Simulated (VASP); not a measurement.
# CaPtCl6 (R-3) in VASP: single point with r2SCAN

Aim: the single point of CaPtCl6 with r2SCAN.

Everything below comes from runs of VASP 6.6.1. Logs are shortened: lines on timing, memory, paths and dates and some standing lists are left out, and cuts for length are marked.

### 1 The cell of the first run

It takes space group R-3 (No. 148, trigonal). Conventional cell: a = 6.374 Å, b = 6.374 Å, c = 17.483 Å, α = 90.00°, β = 90.00°, γ = 120.00°. Ca (site symmetry -3) has 6 Cl at 2.81 Å within 3.7 Å. Pt (site symmetry -3) has 6 Cl at 2.35 Å within 3.1 Å. Within 3.1 Å of Cl (site symmetry 1) lie 1 Pt at 2.35 Å and 1 Ca at 2.81 Å.

### 2 Single point, r2SCAN

Input file POSCAR:

```
CaPtCl6
1.0
    3.1871565445      1.8401056889      5.8276911771
   -3.1871565445      1.8401056889      5.8276911771
    0.0000000000     -3.6802113779      5.8276911771
Ca Pt Cl
1 1 6
Direct
    0.5000000000      0.5000000000      0.5000000000
    0.0000000000      0.0000000000      0.0000000000
    0.0549276585      0.3895682679      0.7874435221
    0.9450723415      0.6104317321      0.2125564779
    0.3895682679      0.7874435221      0.0549276585
    0.6104317321      0.2125564779      0.9450723415
    0.2125564779      0.9450723415      0.6104317321
    0.7874435221      0.0549276585      0.3895682679
```

Input file INCAR.step1:

```
PREC = Accurate
ENCUT = 550
ISMEAR = 0
SIGMA = 0.02
LREAL = False
LASPH = True
NELM = 120
NBANDS = 41
GGA = PE
ALGO = Normal
EDIFF = 1E-5
LWAVE = True
LCHARG = False
GGA_COMPAT = False
```

Input file INCAR.step2:

```
PREC = Accurate
ENCUT = 550
EDIFF = 1E-6
ISMEAR = 0
SIGMA = 0.02
LREAL = False
LASPH = True
NELM = 120
ALGO = Normal
ISIF = 2
LWAVE = False
LCHARG = False
METAGGA = R2SCAN
LMIXTAU = True
NBANDS = 41
ISTART = 1
GGA_COMPAT = False
```

Input file KPOINTS:

```
regular mesh
0
Gamma
  6 6 6
```

Potentials or basis: VASP PAW PBE potentials, release 64 (Ca_sv, Pt, Cl).

The run is started by

```sh
> cat potpaw_PBE.64/Ca_sv/POTCAR potpaw_PBE.64/Pt/POTCAR potpaw_PBE.64/Cl/POTCAR > POTCAR
> cp INCAR.step1 INCAR
> mpirun -np 1 vasp_std > vasp.out
> cp INCAR.step2 INCAR
> mpirun -np 1 vasp_std > vasp.out
```

OUTCAR:

```text
PREC = Accurate
   ENCUT = 550
   EDIFF = 1E-6
   ISMEAR = 0
   LREAL = False
   LASPH = True
   NELM = 120
   ISIF = 2
   METAGGA = R2SCAN
   ISTART = 1

 ion  position               nearest neighbor table
   1  0.500  0.500  0.500-   7 2.81   8 2.81   3 2.81   4 2.81   5 2.81   6 2.81
   2  0.000  0.000  0.000-   5 2.35   6 2.35   3 2.35   4 2.35   7 2.35   8 2.35
   3  0.055  0.390  0.787-   2 2.35   1 2.81
   4  0.945  0.610  0.213-   2 2.35   1 2.81
   5  0.390  0.787  0.055-   2 2.35   1 2.81
   6  0.610  0.213  0.945-   2 2.35   1 2.81
   7  0.213  0.945  0.610-   2 2.35   1 2.81
   8  0.787  0.055  0.390-   2 2.35   1 2.81

  LATTYP: Found a trigonal (rhomboedric) cell.
 ALAT       =     6.8924553130
 COS(alpha) =     0.5723496141

  Lattice vectors:

 A1 = (   3.1871565445,   1.8401056889,   5.8276911771)
 A2 = (  -3.1871565445,   1.8401056889,   5.8276911771)
 A3 = (   0.0000000000,  -3.6802113779,   5.8276911771)

Analysis of symmetry for initial positions (statically):
=====================================================================
 Subroutine PRICEL returns:
 Original cell was already a primitive cell.

 Routine SETGRP: Setting up the symmetry group for a
 trigonal (rhombohedral) supercell.

 Subroutine GETGRP returns: Found  6 space group operations
 (whereof  6 operations were pure point group operations)
 out of a pool of 12 trial point group operations.

The static configuration has the point symmetry S_6 .

Analysis of symmetry for dynamics (positions and initial velocities):
=====================================================================
 Subroutine PRICEL returns:
 Original cell was already a primitive cell.

 Routine SETGRP: Setting up the symmetry group for a
 trigonal (rhombohedral) supercell.

 Subroutine GETGRP returns: Found  6 space group operations
 (whereof  6 operations were pure point group operations)
 out of a pool of 12 trial point group operations.

The dynamic configuration has the point symmetry S_6 .

 Subroutine INISYM returns: Found  6 space group operations
 (whereof  6 operations are pure point group operations),
 and found     1 'primitive' translations

----------------------------------------------------------------------------------------

                                     Primitive cell

  volume of cell :     205.0661

  direct lattice vectors                    reciprocal lattice vectors
     3.187156545  1.840105689  5.827691177     0.156879649  0.090574508  0.057198181
    -3.187156545  1.840105689  5.827691177    -0.156879649  0.090574508  0.057198181
     0.000000000 -3.680211378  5.827691177     0.000000000 -0.181149015  0.057198181

  length of vectors
     6.892455313  6.892455313  6.892455313     0.189964727  0.189964727  0.189964727

  position of ions in fractional coordinates (direct lattice)
     0.500000000  0.500000000  0.500000000
     0.000000000  0.000000000  0.000000000
     0.054927658  0.389568268  0.787443522
     0.945072342  0.610431732  0.212556478
     0.389568268  0.787443522  0.054927658
     0.610431732  0.212556478  0.945072342
     0.212556478  0.945072342  0.610431732
     0.787443522  0.054927658  0.389568268

  ion indices of the primitive-cell ions
   primitive index   ion index
                 1           1
                 2           2
                 3           3
                 4           4
                 5           5
                 6           6
                 7           7
                 8           8

----------------------------------------------------------------------------------------

 KPOINTS: regular mesh

Automatic generation of k-mesh.
 Grid dimensions read from file:
 generate k-points for:    6    6    6

 Generating k-lattice:

  Cartesian coordinates                     Fractional coordinates (reciprocal lattice)
     0.026146608  0.015095751  0.009533030     0.166666667  0.000000000  0.000000000
    -0.026146608  0.015095751  0.009533030     0.000000000  0.166666667  0.000000000
     0.000000000 -0.030191503  0.009533030     0.000000000  0.000000000  0.166666667

  Length of vectors
     0.031660788  0.031660788  0.031660788

  Shift w.r.t. Gamma in fractional coordinates (k-lattice)
     0.000000000  0.000000000  0.000000000

 Subroutine IBZKPT returns following result:
 ===========================================

 Found     40 irreducible k-points:

 Following reciprocal coordinates:
            Coordinates               Weight
  0.000000  0.000000  0.000000      1.000000
  0.166667  0.000000  0.000000      6.000000
  0.333333  0.000000  0.000000      6.000000
  0.500000  0.000000 -0.000000      3.000000
  0.166667  0.166667  0.000000      6.000000
  0.333333  0.166667 -0.000000      6.000000
[... 16 lines left out ...]
  0.333333  0.333333  0.166667      6.000000
  0.500000  0.333333  0.166667      6.000000
 [... further k-points ...]
   k-points           NKPTS =     40   k-points in BZ     NKDIM =     40   number of bands    NBANDS=     41
   number of dos      NEDOS =    301   number of ions     NIONS =      8
   total plane-waves  NPLWV = 157464
   dimension x,y,z NGX =    54 NGY =   54 NGZ =   54
   dimension x,y,z NGXF=   108 NGYF=  108 NGZF=  108
   ions per type =               1   1   6
   NGX,Y,Z   is equivalent  to a cutoff of  13.02, 13.02, 13.02 a.u.
   NGXF,Y,Z  is equivalent  to a cutoff of  26.05, 26.05, 26.05 a.u.
 SYSTEM =  unknown system
   PREC   = accura    normal or accurate (medium, high low for compatibility)
   ISTART =      1    job   : 0-new  1-cont  2-samecut
   ICHARG =      0    charge: 1-file 2-atom 10-const
   ISPIN  =      1    spin polarized calculation?
   LNONCOLLINEAR =      F non collinear calculations
   LSORBIT =      F    spin-orbit coupling
   LASPH  =      T    aspherical Exc in radial PAW
   ENCUT  =  550.0 eV  40.42 Ry    6.36 a.u.  13.18 13.18 13.18*2*pi/ulx,y,z
   NELM   =    120;   NELMIN=  2; NELMDL=  0     # of ELM steps
   EDIFF  = 0.1E-05   stopping-criterion for ELM
   LREAL  =      F    real-space projection
   EDIFFG = 0.1E-04   stopping-criterion for IOM
   NSW    =      0    number of steps for IOM
   IBRION =     -1    ionic relax: 0-MD 1-quasi-New 2-CG
   NFREE  =      0    steps in history (QN), initial steepest desc. (CG)
   ISIF   =      2    stress and relaxation
   ISYM   =      2    0-nonsym 1-usesym 2-fastsym
   POTIM  = 0.5000    time-step for ionic-motion
   TEBEG  =    0.0;   TEEND  =   0.0 temperature during run
   PSTRESS=    0.0 pullay stress
   NELECT =      62.0000    total number of electrons
   NUPDOWN=      -1.0000    fix difference up-down
   EMIN   =  10.00;   EMAX   =-10.00  energy-range for DOS
   EFERMI =   0.00;   METHOD = LEGACY
   ISMEAR =     0;   SIGMA  =   0.02  broadening in eV -4-tet -1-fermi 0-gaus
   EFERMI_NEDOS =   21; number of points for ismear=-14 and -15
   IALGO  =     38    algorithm
   IMIX   =      4    mixing-type and parameters
     AMIX     =   0.40;   BMIX     =  1.00
     AMIX_MAG =   1.60;   BMIX_MAG =  1.00
  volume/ion in A,a.u.               =      25.63       172.98
  Fermi-wavevector in a.u.,A,eV,Ry     =   1.098772  2.076377 16.426300  1.207299
  Thomas-Fermi vector in A             =   2.235155
   LORBIT       =      0    0 simple, 1 ext, 2 COOP (PROOUT), +10 PAW based schemes
   METAGGA = R2SCAN    functional components
   LHFCALC =     F    Hartree Fock is set to
   AEXX    =    0.0000 exact exchange contribution
   IVDW    =     0    specifies the selected vdW correction
   LEPSILON=     F    determine dielectric tensor
   LRPA    =     F    only Hartree local field effects (RPA)
 non-spin polarized calculation
 Gauss-broadening in eV      SIGMA  =   0.02
  energy-cutoff  :      550.00
  volume of cell :      205.07
 maximum number of plane-waves:      6050
 NGX is ok and might be reduce to    54

 number of electron      61.9999995 magnetization

 Free energy of the ion-electron system (eV)
  ---------------------------------------------------
  ext. energy  EPLUGINS =         0.00000000
  ---------------------------------------------------
  free energy    TOTEN  =      -105.60496181 eV

  energy without entropy =     -105.60496181  energy(sigma->0) =     -105.60496181

 E-fermi :   0.6011     XC(G=0):  -9.0430

 val. band max:        0.4302160727   @ k =   0.5000   0.0000  -0.0000
 cond. band min:       2.3765860562   @ k =   0.5000   0.5000  -0.0000
 fundamental gap:      1.9463699835
 Fermi energy:         0.6011081012

 k-point     1 :       0.0000    0.0000    0.0000
  band No.  band energies     occupation
      1     -40.6198      2.00000
      2     -20.7531      2.00000
      3     -20.7531      2.00000
      4     -20.7227      2.00000
      5     -14.7289      2.00000
      6     -13.8873      2.00000
[... 33 lines left out ...]
     40       8.5441      0.00000
     41       9.1880      0.00000

 k-point     2 :       0.1667    0.0000    0.0000
  band No.  band energies     occupation
      1     -40.6198      2.00000
      2     -20.7535      2.00000
      3     -20.7532      2.00000
      4     -20.7227      2.00000
      5     -14.6836      2.00000
      6     -13.8942      2.00000
[... 33 lines left out ...]
     40       8.7680      0.00000
     41       8.9184      0.00000

 k-point     3 :       0.3333    0.0000    0.0000
  band No.  band energies     occupation
      1     -40.6198      2.00000
      2     -20.7544      2.00000
      3     -20.7534      2.00000
      4     -20.7227      2.00000
      5     -14.5741      2.00000
      6     -13.9197      2.00000
[... 875 lines left out ...]
      2     -20.7535      2.00000
      3     -20.7533      2.00000
      4     -20.7231      2.00000
      5     -14.6021      2.00000
      6     -13.8979      2.00000
[... 33 lines left out ...]
     40       8.6501      0.00000
     41       9.1052      0.00000

 k-point    24 :       0.5000    0.3333    0.1667
  band No.  band energies     occupation
      1     -40.6198      2.00000
      2     -20.7540      2.00000
      3     -20.7535      2.00000
      4     -20.7230      2.00000
      5     -14.5290      2.00000
      6     -13.9206      2.00000
[... 33 lines left out ...]
     40       8.7109      0.00000
     41       9.4639      0.00000

 [... further k-points ...]

------------------------ aborting loop because EDIFF is reached ----------------------------------------

  FORCE on cell =-STRESS in cart. coord.  units (eV):
  Direction    XX          YY          ZZ          XY          YZ          ZX
  --------------------------------------------------------------------------------------
  -------------------------------------------------------------------------------------
  Total       -1.8888739     -1.8888739     -1.8027644      0.0000008      0.0000000     -0.0000000
  in kB      -14.7577315    -14.7577315    -14.0849595      0.0000059      0.0000000     -0.0000000
  external PRESSURE =     -14.5334741 kB  Pullay stress =       0.0000000 kB

 VOLUME and BASIS-vectors are now :
 -----------------------------------------------------------------------------
  energy-cutoff  :      550.00
  volume of cell :      205.07
      direct lattice vectors                 reciprocal lattice vectors
     3.187156545  1.840105689  5.827691177     0.156879649  0.090574508  0.057198181
    -3.187156545  1.840105689  5.827691177    -0.156879649  0.090574508  0.057198181
     0.000000000 -3.680211378  5.827691177     0.000000000 -0.181149015  0.057198181

 POSITION                                       TOTAL-FORCE (eV/Angst)
 -----------------------------------------------------------------------------------
      0.00000     -0.00000      8.74154         0.000000     -0.000000     -0.000000
      0.00000      0.00000      0.00000         0.000000     -0.000000     -0.000000
     -1.06655     -2.08004      7.17936         0.068202     -0.098834     -0.090597
      1.06655      2.08004     10.30371        -0.068202      0.098834      0.090597
     -1.26809      1.96368      7.17936        -0.119694     -0.009648     -0.090597
      1.26809     -1.96368     10.30371         0.119694      0.009648      0.090597
     -2.33464     -0.11636     10.30371        -0.051492     -0.108482      0.090597
      2.33464      0.11636      7.17936         0.051492      0.108482     -0.090597
 -----------------------------------------------------------------------------------
    total drift:                                0.000000     -0.000000      0.000000

  FREE ENERGIE OF THE ION-ELECTRON SYSTEM (eV)
  ---------------------------------------------------
  free  energy   TOTEN  =      -105.6049618121 eV

  energy  without entropy=     -105.6049618121  energy(sigma->0) =     -105.60496181
```

Wall time 16 min (1 thread of Intel Xeon 6975P-C (Granite Rapids), shared host); peak memory 0.64 GiB.

Results:

```yaml
Free_energy: -105.6050 eV
Pressure: -1.5 GPa
Largest_force: 0.150 eV/Å
Band_gap_on_the_k_mesh: 1.95 eV (least direct gap 1.99 eV)
```

Forces on the atoms (eV/Å):
```
Ca   0.000  0.000  0.000
Pt   0.000  0.000  0.000
Cl   0.068 -0.099 -0.091
Cl  -0.068  0.099  0.091
Cl  -0.120 -0.010 -0.091
Cl   0.120  0.010  0.091
Cl  -0.051 -0.108  0.091
Cl   0.051  0.108 -0.091
```

Levels at points of the mesh, in eV from the valence-band top:
```tsv
k point	band 28	band 29	band 30	band 31	band 32	band 33	band 34	band 35
(0.00, 0.00, 0.00)	-0.62	-0.62	-0.62	-0.53	2.05	2.05	6.00	6.34
(0.50, 0.00, 0.00)	-0.70	-0.68	-0.47	0.00	2.05	2.25	5.97	6.04
(0.50, 0.50, 0.00)	-0.78	-0.66	-0.51	-0.04	1.95	2.04	5.51	6.08
(0.50, 0.50, 0.50)	-0.74	-0.48	-0.40	-0.40	2.16	2.16	6.15	6.17
```

Caveat: the PAW data sets were made with another functional, which shifts forces and pressure a little; spin-orbit coupling is left out, which moves the levels of the heavy elements. A k mesh can miss the band edges.
